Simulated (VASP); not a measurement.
# Ge in VASP: single point with PBE

Aim: the single point of Ge with PBE.

Everything below comes from runs of VASP 6.6.1. Logs are shortened: lines on timing, memory, paths and dates and some standing lists are left out, and cuts for length are marked.

## 1. The cell of the first run

The cell holds a slab with vacuum, 4 atoms: a = 4.074 Å, b = 4.074 Å, c = 20.158 Å, α = 90.00°, β = 90.00°, γ = 120.00°.

## 2. Single point, PBE

The input, INCAR:

```
SYSTEM = Ge
ALGO = Normal
DIPOL = 0.5 0.5 0.500
EDIFF = 1E-6
ENCUT = 410
GGA = PE
GGA_COMPAT = .False.
IDIPOL = 3
ISIF = 2
ISMEAR = -1
ISYM = -1
LASPH = .True.
LCHARG = .False.
LDIPOL = .True.
LREAL = .False.
LWAVE = .False.
NBANDS = 36
NELM = 120
NELMDL = -8
PREC = Accurate
SIGMA = 0.02
```

The input, KPOINTS:

```
explicit points
41
Reciprocal
  0.05555556   0.05555556   0.00000000 2
  0.05555556   0.16666667   0.00000000 2
  0.05555556   0.27777778   0.00000000 2
  0.05555556   0.38888889   0.00000000 2
  0.05555556   0.50000000   0.00000000 2
  0.05555556   0.61111111   0.00000000 2
  0.05555556   0.72222222   0.00000000 2
  0.05555556   0.83333333   0.00000000 2
  0.05555556   0.94444444   0.00000000 2
  0.16666667   0.05555556   0.00000000 2
  0.16666667   0.16666667   0.00000000 2
  0.16666667   0.27777778   0.00000000 2
  0.16666667   0.38888889   0.00000000 2
  0.16666667   0.50000000   0.00000000 2
  0.16666667   0.61111111   0.00000000 2
  0.16666667   0.72222222   0.00000000 2
  0.16666667   0.83333333   0.00000000 2
  0.16666667   0.94444444   0.00000000 2
  0.27777778   0.05555556   0.00000000 2
  0.27777778   0.16666667   0.00000000 2
  0.27777778   0.27777778   0.00000000 2
  0.27777778   0.38888889   0.00000000 2
  0.27777778   0.50000000   0.00000000 2
  0.27777778   0.61111111   0.00000000 2
  0.27777778   0.72222222   0.00000000 2
  0.27777778   0.83333333   0.00000000 2
  0.27777778   0.94444444   0.00000000 2
  0.38888889   0.05555556   0.00000000 2
  0.38888889   0.16666667   0.00000000 2
  0.38888889   0.27777778   0.00000000 2
  0.38888889   0.38888889   0.00000000 2
  0.38888889   0.50000000   0.00000000 2
  0.38888889   0.61111111   0.00000000 2
  0.38888889   0.72222222   0.00000000 2
  0.38888889   0.83333333   0.00000000 2
  0.38888889   0.94444444   0.00000000 2
  0.50000000   0.05555556   0.00000000 2
  0.50000000   0.16666667   0.00000000 2
  0.50000000   0.27777778   0.00000000 2
  0.50000000   0.38888889   0.00000000 2
  0.50000000   0.50000000   0.00000000 1
```

The input, POSCAR:

```
Ge
1.0
    4.0736070246      0.0000000000      0.0000000000
   -2.0368035123      3.5278471684      0.0000000000
    0.0000000000      0.0000000000     20.1576000000
Ge
4
Direct
    0.1617520984      0.3402858939      0.3963621318
    0.4955138991      1.0065493734      0.4338268683
    0.5054357908      0.9954315177      0.5665046366
    0.8391954959      0.6616861973      0.6039634666
```

Potentials or basis: VASP PAW PBE potentials, release 64 (Ge_d).

Command:

```
$ cat potpaw_PBE.64/Ge_d/POTCAR > POTCAR
$ mpirun -np 1 vasp_std > vasp.out
```

OUTCAR:

```text
SYSTEM = Ge
   EDIFF = 1E-6
   ENCUT = 410
   GGA = PE
   ISIF = 2
   ISMEAR = -1
   ISYM = -1
   LASPH = .True.
   LREAL = .False.
   NELM = 120
   NELMDL = -8
   PREC = Accurate

 ion  position               nearest neighbor table
   1  0.162  0.340  0.396-   2 2.47   2 2.47   2 2.47
   2  0.496  0.007  0.434-   1 2.47   1 2.47   1 2.47   3 2.68
   3  0.505  0.995  0.567-   4 2.47   4 2.47   4 2.47   2 2.68
   4  0.839  0.662  0.604-   3 2.47   3 2.47   3 2.47

IMPORTANT INFORMATION: All symmetrisations will be switched off!
NOSYMM: (Re-)initialisation of all symmetry stuff for point group C_1.

----------------------------------------------------------------------------------------

                                     Primitive cell

  volume of cell :     289.6861

  direct lattice vectors                    reciprocal lattice vectors
     4.073607025  0.000000000  0.000000000     0.245482687  0.141729496  0.000000000
    -2.036803512  3.527847168  0.000000000     0.000000000  0.283458991  0.000000000
     0.000000000  0.000000000 20.157600000     0.000000000  0.000000000  0.049609080

  length of vectors
     4.073607025  4.073607025 20.157600000     0.283458991  0.283458991  0.049609080

  position of ions in fractional coordinates (direct lattice)
     0.161752098  0.340285894  0.396362132
     0.495513899  0.006549373  0.433826868
     0.505435791  0.995431518  0.566504637
     0.839195496  0.661686197  0.603963467

  ion indices of the primitive-cell ions
   primitive index   ion index
                 1           1
                 2           2
                 3           3
                 4           4

----------------------------------------------------------------------------------------

 KPOINTS: explicit points

Read explicit list of k-points.

 Found     41 k-points:

 Following reciprocal coordinates:
            Coordinates               Weight
  0.055556  0.055556  0.000000      0.024691
  0.055556  0.166667  0.000000      0.024691
  0.055556  0.277778  0.000000      0.024691
  0.055556  0.388889  0.000000      0.024691
  0.055556  0.500000  0.000000      0.024691
  0.055556  0.611111  0.000000      0.024691
[... 16 lines left out ...]
  0.277778  0.500000  0.000000      0.024691
  0.277778  0.611111  0.000000      0.024691
 [... further k-points ...]
   k-points           NKPTS =     41   k-points in BZ     NKDIM =     41   number of bands    NBANDS=     36
   number of dos      NEDOS =    301   number of ions     NIONS =      4
   total plane-waves  NPLWV = 109760
[... 21 lines left out ...]
   ISIF   =      2    stress and relaxation
   ISYM   =     -1    0-nonsym 1-usesym 2-fastsym
   POTIM  = 0.5000    time-step for ionic-motion
   TEBEG  =    0.0;   TEEND  =   0.0 temperature during run
   PSTRESS=    0.0 pullay stress
   NELECT =      56.0000    total number of electrons
   NUPDOWN=      -1.0000    fix difference up-down
   EMIN   =  10.00;   EMAX   =-10.00  energy-range for DOS
   EFERMI =   0.00;   METHOD = LEGACY
   ISMEAR =    -1;   SIGMA  =   0.02  broadening in eV -4-tet -1-fermi 0-gaus
   EFERMI_NEDOS =   21; number of points for ismear=-14 and -15
   IALGO  =     38    algorithm
   IMIX   =      4    mixing-type and parameters
     AMIX     =   0.40;   BMIX     =  1.00
     AMIX_MAG =   1.60;   BMIX_MAG =  1.00
  volume/ion in A,a.u.               =      72.42       488.72
  Fermi-wavevector in a.u.,A,eV,Ry     =   0.946589  1.788794 12.191247  0.896031
  Thomas-Fermi vector in A             =   2.074602
   LORBIT       =      0    0 simple, 1 ext, 2 COOP (PROOUT), +10 PAW based schemes
   GGA     = PE    functional components
   LHFCALC =     F    Hartree Fock is set to
   AEXX    =    0.0000 exact exchange contribution
   IVDW    =     0    specifies the selected vdW correction
   LEPSILON=     F    determine dielectric tensor
   LRPA    =     F    only Hartree local field effects (RPA)
 non-spin polarized calculation
  energy-cutoff  :      410.00
  volume of cell :      289.69
 maximum number of plane-waves:      5483
 NGX is ok and might be reduce to    28

 dipolmoment           0.000000      0.000000      0.000062 electrons x Angstroem

 number of electron      55.9999969 magnetization

 dipolmoment           0.000000      0.000000     -0.000008 electrons x Angstroem

 Free energy of the ion-electron system (eV)
  ---------------------------------------------------
  ext. energy  EPLUGINS =         0.00000000
  ---------------------------------------------------
  free energy    TOTEN  =       -16.58884601 eV

  energy without entropy =      -16.58833593  energy(sigma->0) =      -16.58859097

 E-fermi :  -1.7227     XC(G=0):  -3.9109

 val. band max:       -1.7909650036   @ k =   0.2778   0.2778   0.0000
 cond. band min:      -1.6639523956   @ k =   0.2778   0.2778   0.0000
 fundamental gap:      0.1270126080
 Fermi energy:        -1.7226574723

 k-point     1 :       0.0556    0.0556    0.0000
  band No.  band energies     occupation
      1     -26.1419      2.00000
      2     -26.1270      2.00000
      3     -26.1239      2.00000
      4     -26.1155      2.00000
      5     -26.1124      2.00000
      6     -26.0705      2.00000
[... 925 lines left out ...]
     35       3.9802      0.00000
     36       4.2344      0.00000

 [... further k-points ...]

------------------------ aborting loop because EDIFF is reached ----------------------------------------

 vacuum level on the upper side and lower side of the slab       (xc-potential included)        -0.159        -0.160

  FORCE on cell =-STRESS in cart. coord.  units (eV):
  Direction    XX          YY          ZZ          XY          YZ          ZX
  --------------------------------------------------------------------------------------
  -------------------------------------------------------------------------------------
  Total       -0.5577021     -0.5135289     -0.2145018      0.0389139     -0.0050798      0.0094175
  in kB       -3.0845029     -2.8401924     -1.1863528      0.2152225     -0.0280952      0.0520860
  external PRESSURE =      -2.3703494 kB  Pullay stress =       0.0000000 kB

 VOLUME and BASIS-vectors are now :
 -----------------------------------------------------------------------------
  energy-cutoff  :      410.00
  volume of cell :      289.69
      direct lattice vectors                 reciprocal lattice vectors
     4.073607025  0.000000000  0.000000000     0.245482687  0.141729496  0.000000000
    -2.036803512  3.527847168  0.000000000     0.000000000  0.283458991  0.000000000
     0.000000000  0.000000000 20.157600000     0.000000000  0.000000000  0.049609080

 POSITION                                       TOTAL-FORCE (eV/Angst)
 -----------------------------------------------------------------------------------
     -0.03418      1.20048      7.98971        -0.001509      0.002393     -0.000017
      2.00519      0.02311      8.74491        -0.000966     -0.001054     -0.006940
      0.03145      3.51173     11.41937         0.001096     -0.000588      0.004636
      2.07083      2.33433     12.17445         0.001379     -0.000751      0.002321
 -----------------------------------------------------------------------------------
    total drift:                                0.000187      0.000988      0.001206

  FREE ENERGIE OF THE ION-ELECTRON SYSTEM (eV)
  ---------------------------------------------------
  free  energy   TOTEN  =       -16.5888460141 eV

  energy  without entropy=      -16.5883359282  energy(sigma->0) =      -16.58859097

 vacuum level on the upper side and lower side of the slab         2.758         2.757
```

It took 17 min on 1 thread of Intel Xeon 8259CL, shared host; peak memory 0.44 GiB.

What came out:

| Quantity | Value |
| --- | --- |
| Free energy | -16.5888 eV |
| Largest force | 0.007 eV/Å |
| Band gap on the k mesh | 0.13 eV |

Forces in eV/Å, atoms in the order of the input:
```
Ge  -0.002  0.002  0.000
Ge  -0.001 -0.001 -0.007
Ge   0.001 -0.001  0.005
Ge   0.001 -0.001  0.002
```
